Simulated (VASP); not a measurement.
# TiS2 in VASP: single point with PBE+D3(BJ)

Aim: the single point of TiS2 with PBE+D3(BJ).

Everything below comes from runs of VASP 6.6.1. Logs are shortened: lines on timing, memory, paths and dates and some standing lists are left out, and cuts for length are marked.

## Step 1: The cell of the first run

The cell holds a slab with vacuum, 3 atoms: a = 3.369 Å, b = 3.369 Å, c = 21.060 Å, α = 90.00°, β = 90.00°, γ = 120.00°.

## Step 2: Single point, PBE+D3(BJ)

The input, INCAR:

```
SYSTEM = TiS2
ALGO = Normal
DIPOL = 0.5 0.5 0.424
EDIFF = 1E-6
ENCUT = 400
GGA = PE
GGA_COMPAT = .FALSE.
IDIPOL = 3
ISIF = 2
ISMEAR = 0
IVDW = 12
LASPH = .TRUE.
LCHARG = .FALSE.
LDIPOL = .TRUE.
LREAL = .FALSE.
LWAVE = .FALSE.
NBANDS = 19
NELM = 120
NELMDL = -8
PREC = Accurate
SIGMA = 0.04
```

The input, KPOINTS:

```
k-points
0
G
  12 12 1
  0 0 0
```

The input, POSCAR:

```
TiS2
1.0
    3.3687919091      0.0000000000      0.0000000000
   -1.6843959546      2.9174593734      0.0000000000
    0.0000000000      0.0000000000     21.0600000000
S Ti
2 1
Direct
    0.3333333333      0.6666666667      0.3556989228
    0.6666666667      0.3333333333      0.4917228347
    0.0000000000      0.0000000000      0.4235917500
```

Potentials or basis: VASP PAW PBE potentials, release 64 (S, Ti_sv).

On the command line:

```sh
$ cat potpaw_PBE.64/S/POTCAR potpaw_PBE.64/Ti_sv/POTCAR > POTCAR
$ mpirun -np 1 vasp_std > vasp.out
```

OUTCAR:

```text
SYSTEM = TiS2
   EDIFF = 1E-6
   ENCUT = 400
   GGA = PE
   ISIF = 2
   ISMEAR = 0
   IVDW = 12
   LASPH = .TRUE.
   LREAL = .FALSE.
   NELM = 120
   NELMDL = -8
   PREC = Accurate
 IVDW          = 12

 ion  position               nearest neighbor table
   1  0.333  0.667  0.356-   3 2.41   3 2.41   3 2.41
   2  0.667  0.333  0.492-   3 2.42   3 2.42   3 2.42
   3  0.000  0.000  0.424-   1 2.41   1 2.41   1 2.41   2 2.42   2 2.42   2 2.42

  LATTYP: Found a hexagonal cell.
 ALAT       =     3.3687919091
 C/A-ratio  =     6.2514992224

  Lattice vectors:

 A1 = (   3.3687919091,   0.0000000000,   0.0000000000)
 A2 = (  -1.6843959546,   2.9174593734,   0.0000000000)
 A3 = (   0.0000000000,   0.0000000000,  21.0600000000)

Analysis of symmetry for initial positions (statically):
=====================================================================
 Subroutine PRICEL returns:
 Original cell was already a primitive cell.

 Routine SETGRP: Setting up the symmetry group for a
 hexagonal supercell.

 Subroutine GETGRP returns: Found  6 space group operations
 (whereof  6 operations were pure point group operations)
 out of a pool of 24 trial point group operations.

The static configuration has the point symmetry C_3v.

Analysis of symmetry for dynamics (positions and initial velocities):
=====================================================================
 Subroutine PRICEL returns:
 Original cell was already a primitive cell.

 Routine SETGRP: Setting up the symmetry group for a
 hexagonal supercell.

 Subroutine GETGRP returns: Found  6 space group operations
 (whereof  6 operations were pure point group operations)
 out of a pool of 24 trial point group operations.

The dynamic configuration has the point symmetry C_3v.

 Subroutine INISYM returns: Found  6 space group operations
 (whereof  6 operations are pure point group operations),
 and found     1 'primitive' translations

----------------------------------------------------------------------------------------

                                     Primitive cell

  volume of cell :     206.9843

  direct lattice vectors                    reciprocal lattice vectors
     3.368791909  0.000000000  0.000000000     0.296842318  0.171381992  0.000000000
    -1.684395955  2.917459373  0.000000000     0.000000000  0.342763985  0.000000000
     0.000000000  0.000000000 21.060000000     0.000000000  0.000000000  0.047483381

  length of vectors
     3.368791909  3.368791909 21.060000000     0.342763985  0.342763985  0.047483381

  position of ions in fractional coordinates (direct lattice)
     0.333333333  0.666666667  0.355698923
     0.666666667  0.333333333  0.491722835
     0.000000000  0.000000000  0.423591750

  ion indices of the primitive-cell ions
   primitive index   ion index
                 1           1
                 2           2
                 3           3

----------------------------------------------------------------------------------------

 KPOINTS: k-points

Automatic generation of k-mesh.
 Grid dimensions read from file:
 generate k-points for:   12   12    1

 Generating k-lattice:

  Cartesian coordinates                     Fractional coordinates (reciprocal lattice)
     0.024736860  0.014281833  0.000000000     0.083333333 -0.000000000  0.000000000
     0.000000000  0.028563665  0.000000000     0.000000000  0.083333333  0.000000000
     0.000000000  0.000000000  0.047483381     0.000000000  0.000000000  1.000000000

  Length of vectors
     0.028563665  0.028563665  0.047483381

  Shift w.r.t. Gamma in fractional coordinates (k-lattice)
     0.000000000  0.000000000  0.000000000

 Subroutine IBZKPT returns following result:
 ===========================================

 Found     19 irreducible k-points:

 Following reciprocal coordinates:
            Coordinates               Weight
  0.000000  0.000000  0.000000      1.000000
  0.083333  0.000000  0.000000      6.000000
  0.166667  0.000000  0.000000      6.000000
  0.250000  0.000000  0.000000      6.000000
  0.333333  0.000000  0.000000      6.000000
  0.416667  0.000000  0.000000      6.000000
[... 11 lines left out ...]
  0.333333  0.250000  0.000000     12.000000
  0.333333  0.333333  0.000000      2.000000
   k-points           NKPTS =     19   k-points in BZ     NKDIM =     19   number of bands    NBANDS=     19
   number of dos      NEDOS =    301   number of ions     NIONS =      3
   total plane-waves  NPLWV =  80640
   dimension x,y,z NGX =    24 NGY =   24 NGZ =  140
   dimension x,y,z NGXF=    48 NGYF=   48 NGZF=  280
   ions per type =               2   1
   NGX,Y,Z   is equivalent  to a cutoff of  11.84, 11.84, 11.05 a.u.
   NGXF,Y,Z  is equivalent  to a cutoff of  23.69, 23.69, 22.10 a.u.
 SYSTEM =  TiS2
   PREC   = accura    normal or accurate (medium, high low for compatibility)
   ISTART =      0    job   : 0-new  1-cont  2-samecut
   ICHARG =      2    charge: 1-file 2-atom 10-const
   ISPIN  =      1    spin polarized calculation?
   LNONCOLLINEAR =      F non collinear calculations
   LSORBIT =      F    spin-orbit coupling
   LASPH  =      T    aspherical Exc in radial PAW
   ENCUT  =  400.0 eV  29.40 Ry    5.42 a.u.   5.49  5.49 34.34*2*pi/ulx,y,z
   NELM   =    120;   NELMIN=  2; NELMDL= -8     # of ELM steps
   EDIFF  = 0.1E-05   stopping-criterion for ELM
   LREAL  =      F    real-space projection
   EDIFFG = 0.1E-04   stopping-criterion for IOM
   NSW    =      0    number of steps for IOM
   IBRION =     -1    ionic relax: 0-MD 1-quasi-New 2-CG
   NFREE  =      0    steps in history (QN), initial steepest desc. (CG)
   ISIF   =      2    stress and relaxation
   ISYM   =      2    0-nonsym 1-usesym 2-fastsym
   POTIM  = 0.5000    time-step for ionic-motion
   TEBEG  =    0.0;   TEEND  =   0.0 temperature during run
   PSTRESS=    0.0 pullay stress
   NELECT =      24.0000    total number of electrons
   NUPDOWN=      -1.0000    fix difference up-down
   EMIN   =  10.00;   EMAX   =-10.00  energy-range for DOS
   EFERMI =   0.00;   METHOD = LEGACY
   ISMEAR =     0;   SIGMA  =   0.04  broadening in eV -4-tet -1-fermi 0-gaus
   EFERMI_NEDOS =   21; number of points for ismear=-14 and -15
   IALGO  =     38    algorithm
   IMIX   =      4    mixing-type and parameters
     AMIX     =   0.40;   BMIX     =  1.00
     AMIX_MAG =   1.60;   BMIX_MAG =  1.00
  volume/ion in A,a.u.               =      68.99       465.60
  Fermi-wavevector in a.u.,A,eV,Ry     =   0.798300  1.508568  8.670760  0.637283
  Thomas-Fermi vector in A             =   1.905184
   LORBIT       =      0    0 simple, 1 ext, 2 COOP (PROOUT), +10 PAW based schemes
   GGA     = PE    functional components
   LHFCALC =     F    Hartree Fock is set to
   AEXX    =    0.0000 exact exchange contribution
   IVDW    =    12    specifies the selected vdW correction
   LEPSILON=     F    determine dielectric tensor
   LRPA    =     F    only Hartree local field effects (RPA)
 non-spin polarized calculation
 Gauss-broadening in eV      SIGMA  =   0.04
  energy-cutoff  :      400.00
  volume of cell :      206.98
 maximum number of plane-waves:      3825
 NGX is ok and might be reduce to    24
   NGX = 11   NGY = 11   NGZ = 69

 dipolmoment           0.000000      0.000000     -0.000001 electrons x Angstroem

 number of electron      24.0000007 magnetization

 dipolmoment           0.000000      0.000000      0.000716 electrons x Angstroem

 Free energy of the ion-electron system (eV)
  ---------------------------------------------------
  ext. energy  EPLUGINS =         0.00000000
  ---------------------------------------------------
  free energy    TOTEN  =       -19.93990479 eV

  energy without entropy =      -19.93915574  energy(sigma->0) =      -19.93953027

 E-fermi :  -2.6141     XC(G=0):  -3.2613

 val. band max:       -2.6175286323   @ k =   0.5000   0.0000   0.0000
 cond. band min:      -2.5697293316   @ k =   0.4167   0.0000   0.0000
 fundamental gap:      0.0477993007
 Fermi energy:        -2.6141229663

 k-point     1 :       0.0000    0.0000    0.0000
  band No.  band energies     occupation
      1     -60.2630      2.00000
      2     -36.5019      2.00000
      3     -36.4465      2.00000
      4     -36.4465      2.00000
      5     -16.2662      2.00000
      6     -15.0634      2.00000
[... 11 lines left out ...]
     18       2.5516      0.00000
     19       2.7866      0.00000

 k-point     2 :       0.0833    0.0000    0.0000
  band No.  band energies     occupation
      1     -60.2620      2.00000
      2     -36.4999      2.00000
      3     -36.4564      2.00000
      4     -36.4488      2.00000
      5     -16.1822      2.00000
      6     -15.0339      2.00000
[... 11 lines left out ...]
     18       2.7006      0.00000
     19       2.9127      0.00000

 k-point     3 :       0.1667    0.0000    0.0000
  band No.  band energies     occupation
      1     -60.2593      2.00000
      2     -36.4947      2.00000
      3     -36.4831      2.00000
      4     -36.4549      2.00000
      5     -15.9423      2.00000
      6     -14.9515      2.00000
[... 11 lines left out ...]
     18       3.0880      0.00000
     19       3.2731      0.00000

 k-point     4 :       0.2500    0.0000    0.0000
  band No.  band energies     occupation
      1     -60.2557      2.00000
      2     -36.5198      2.00000
      3     -36.4871      2.00000
      4     -36.4632      2.00000
      5     -15.5844      2.00000
      6     -14.8337      2.00000
[... 11 lines left out ...]
     18       3.6144      0.00000
     19       3.8202      0.00000

 k-point     5 :       0.3333    0.0000    0.0000
  band No.  band energies     occupation
      1     -60.2521      2.00000
      2     -36.5560      2.00000
      3     -36.4798      2.00000
      4     -36.4715      2.00000
      5     -15.1829      2.00000
      6     -14.7051      2.00000
[... 11 lines left out ...]
     18       3.8379      0.00000
     19       4.5458      0.00000

 k-point     6 :       0.4167    0.0000    0.0000
  band No.  band energies     occupation
      1     -60.2494      2.00000
      2     -36.5823      2.00000
      3     -36.4775      2.00000
      4     -36.4744      2.00000
      5     -14.8650      2.00000
      6     -14.5862      2.00000
[... 11 lines left out ...]
     18       3.6394      0.00000
     19       4.2549      0.00000

 k-point     7 :       0.5000    0.0000    0.0000
  band No.  band energies     occupation
      1     -60.2483      2.00000
      2     -36.5919      2.00000
      3     -36.4797      2.00000
      4     -36.4724      2.00000
      5     -14.7558      2.00000
      6     -14.5215      2.00000
[... 11 lines left out ...]
     18       3.6045      0.00000
     19       3.9723      0.00000

 k-point     8 :       0.0833    0.0833    0.0000
  band No.  band energies     occupation
      1     -60.2602      2.00000
      2     -36.4963      2.00000
      3     -36.4742      2.00000
      4     -36.4534      2.00000
      5     -16.0202      2.00000
      6     -14.9779      2.00000
[... 146 lines left out ...]
 k-point    15 :       0.3333    0.1667    0.0000
  band No.  band energies     occupation
      1     -60.2485      2.00000
      2     -36.5730      2.00000
      3     -36.4989      2.00000
      4     -36.4725      2.00000
      5     -14.7362      2.00000
      6     -14.5614      2.00000
[... 11 lines left out ...]
     18       4.4289      0.00000
     19       5.0146      0.00000

 k-point    16 :       0.4167    0.1667    0.0000
  band No.  band energies     occupation
      1     -60.2477      2.00000
      2     -36.5793      2.00000
      3     -36.5028      2.00000
      4     -36.4708      2.00000
      5     -14.6433      2.00000
      6     -14.5017      2.00000
[... 11 lines left out ...]
     18       4.5607      0.00000
     19       4.6330      0.00000

 k-point    17 :       0.2500    0.2500    0.0000
  band No.  band energies     occupation
      1     -60.2486      2.00000
      2     -36.5639      2.00000
      3     -36.5080      2.00000
      4     -36.4725      2.00000
      5     -14.7277      2.00000
      6     -14.5765      2.00000
[... 11 lines left out ...]
     18       4.8086      0.00000
     19       5.0503      0.00000

 k-point    18 :       0.3333    0.2500    0.0000
  band No.  band energies     occupation
      1     -60.2473      2.00000
      2     -36.5651      2.00000
      3     -36.5230      2.00000
      4     -36.4699      2.00000
      5     -14.5617      2.00000
      6     -14.5060      2.00000
[... 11 lines left out ...]
     18       4.9521      0.00000
     19       5.1999      0.00000

 k-point    19 :       0.3333    0.3333    0.0000
  band No.  band energies     occupation
      1     -60.2469      2.00000
      2     -36.5471      2.00000
      3     -36.5469      2.00000
      4     -36.4690      2.00000
      5     -14.4986      2.00000
      6     -14.4831      2.00000
[... 11 lines left out ...]
     18       5.0212      0.00000
     19       5.6613      0.00000

------------------------ aborting loop because EDIFF is reached ----------------------------------------

 vacuum level on the upper side and lower side of the slab       (xc-potential included)        -0.145        -0.159

 Edisp (eV)   -0.83354

 E8    (eV) :    -0.3624

  FORCE on cell =-STRESS in cart. coord.  units (eV):
  Direction    XX          YY          ZZ          XY          YZ          ZX
  --------------------------------------------------------------------------------------
  -------------------------------------------------------------------------------------
  Total      -0.08560    -0.08560    -0.05640     0.00000    -0.00000     0.00000
  in kB      -0.66257    -0.66257    -0.43657     0.00000    -0.00000     0.00000
  external pressure =       -0.59 kB  Pullay stress =        0.00 kB

 VOLUME and BASIS-vectors are now :
 -----------------------------------------------------------------------------
  energy-cutoff  :      400.00
  volume of cell :      206.98
      direct lattice vectors                 reciprocal lattice vectors
     3.368791909  0.000000000  0.000000000     0.296842318  0.171381992  0.000000000
    -1.684395955  2.917459373  0.000000000     0.000000000  0.342763985  0.000000000
     0.000000000  0.000000000 21.060000000     0.000000000  0.000000000  0.047483381

 POSITION                                       TOTAL-FORCE (eV/Angst)
 -----------------------------------------------------------------------------------
     -0.00000      1.94497      7.49102         0.000000      0.000000     -0.035066
      1.68440      0.97249     10.35568        -0.000000      0.000000     -0.002117
      0.00000      0.00000      8.92084        -0.000000      0.000000      0.037183
 -----------------------------------------------------------------------------------
    total drift:                                0.000000      0.000000     -0.000191

  FREE ENERGIE OF THE ION-ELECTRON SYSTEM (eV)
  ---------------------------------------------------
  free  energy   TOTEN  =       -20.7734494348 eV

  energy  without entropy=      -20.7727003862  energy(sigma->0) =      -20.77307491

 vacuum level on the upper side and lower side of the slab         2.999         2.985
```

It took 1.7 min on 1 thread of Intel Xeon 8481C, shared host; peak memory 0.29 GiB.

What came out:

```
Free energy                : -20.7734 eV
Largest force              : 0.037 eV/Å
Band gap on the k mesh     : zero (bands 12 and 13 overlap by 0.08 eV)
Dispersion energy per atom : -0.278 eV
```

Forces on the atoms (eV/Å):
```
S    0.000  0.000 -0.035
S    0.000  0.000 -0.002
Ti   0.000  0.000  0.037
```

Levels at points of the mesh, in eV from the Fermi level:
```tsv
k point	band 9	band 10	band 11	band 12	band 13	band 14	band 15	band 16
(0.00, 0.00, 0.00)	-2.73	-1.54	0.08	0.08	0.47	0.47	1.03	3.66
(0.50, 0.00, 0.00)	-2.95	-2.74	-2.01	-1.35	0.00	1.56	1.98	3.65
```

The gap in the log of VASP goes by the Fermi energy; the results here count the filled bands.